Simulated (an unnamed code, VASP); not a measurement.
Zn3BH3: VASP beside the unnamed code

```xyz
7
Lattice="3.9127 0.0000 0.0000 -1.9563 3.3885 0.0000 0.0000 0.0000 6.7662" Properties=species:S:1:pos:R:3 pbc="T T T"
Zn    0.0000    2.2590    1.5217
Zn    0.0000    2.2590    5.2444
Zn    0.0000    2.2590    3.3831
B     0.0000    2.2590    0.0000
H     1.9563    1.1295    4.9738
H     1.9563    1.1295    1.7924
H     0.0000    0.0000    3.3831
```

Alike in both runs: task relaxation of cell and atoms; functional PBE; k mesh 6 × 6 × 4; occupations gaussian, width 0.1 eV; no spin polarisation.

```csv
,VASP,unnamed code
version,VASP 6.6.1,unnamed code
potentials or method,"VASP PAW PBE potentials, release 64 (Zn, B, H)","scalar-relativistic, plane waves, PAW"
plane-wave cutoff (eV),500,420
valence electrons in the cell,42,42
```

|  | VASP | unnamed code | unnamed code less VASP |
| --- | --- | --- | --- |
| gap on the k mesh at the Fermi level, each at its own relaxed structure (eV) | none | none | - |
| relaxed volume (Å³/atom) | 10.99 | 11.12 | +0.135 |
| relaxed length of the cell vector where the two differ most in proportion (Å) | 9.801 | 9.953 | +0.1514 |

A gap of «none» marks a metal or a gap that the smearing closes.

Time and hardware:

|  | VASP | unnamed code |
| --- | --- | --- |
| wall time | not given | 69 s |
| run on | 1 core | 1 thread |
| processor | Intel Xeon 8259CL | Intel Xeon Platinum 8581C (Emerald Rapids) |
| launch command | `mpirun -np 1 vasp_std > vasp.out` | `dft run input.yaml --threads 1 --pin off --max-ram 2560MiB --backend cpu --events-out ev --progress --plain --runs-dir out` |

Each time is that of a single run on a host shared with other jobs, which can slow it. The unnamed code's time covers its whole relaxation, of 19 steps. The unnamed code was a development build. These times show the scale of the cost.
